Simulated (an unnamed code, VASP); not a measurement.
## Mg2BeS3 in VASP and in the unnamed code

```
Mg Be S
1.0
     6.51631    0.00000    0.00000
    -3.25815    5.64329    0.00000
     0.00000    0.00000    6.49551
Mg Be S
2 1 3
Direct
  0.33333 0.66667 0.50000
  0.66667 0.33333 0.50000
  0.00000 0.00000 0.00000
  0.00000 0.00000 0.35714
  0.00000 0.00000 0.64286
  0.00000 0.00000 0.50000
```

Alike in both runs: task single point; functional PBE; k mesh 3 × 3 × 4; occupations gaussian, width 0.1 eV; no spin polarisation.

|  | VASP | unnamed code |
| --- | --- | --- |
| version | VASP 6.6.1 | unnamed code |
| potentials or method | VASP PAW PBE potentials, release 64 (Mg, Be, S) | scalar-relativistic, plane waves, PAW |
| plane-wave cutoff (eV) | 600 | 420 |
| valence electrons in the cell | 24 | 40 |

|  | VASP | unnamed code | unnamed code less VASP |
| --- | --- | --- | --- |
| gap on the k mesh at the Fermi level (eV) | none | none | - |
| rms of the force components (eV/Å) | 158.656 | 130.748 | -27.9071 |

Atom by atom the forces differ by 27.907 eV/Å (rms over components). A gap of «none» marks a metal or a gap that the smearing closes. The functional is the same, so the differences come from potentials, cutoffs and numerics. VASP's potentials hold 24 valence electrons a cell and the unnamed code's 40, so a difference there can come from the potentials and not from the codes.

The k mesh is coarse, so the values compare programs but aren't converged.

How long it took:

|  | VASP | unnamed code |
| --- | --- | --- |
| wall time | not given | 11 s |
| run on | 1 core | 1 thread |
| processor | virtual AMD Turin | Arm Neoverse V1 |
| launch command | `mpirun -np 1 vasp_std > vasp.out` | `dft run input.yaml --threads 1 --pin off --max-ram 2560MiB --backend cpu --events-out ev --progress --plain --runs-dir out` |

Each run was timed once on a host shared with other jobs, which can slow it. A run may also have computed things that aren't shown. The unnamed code was a development build. These times show the scale of the cost.
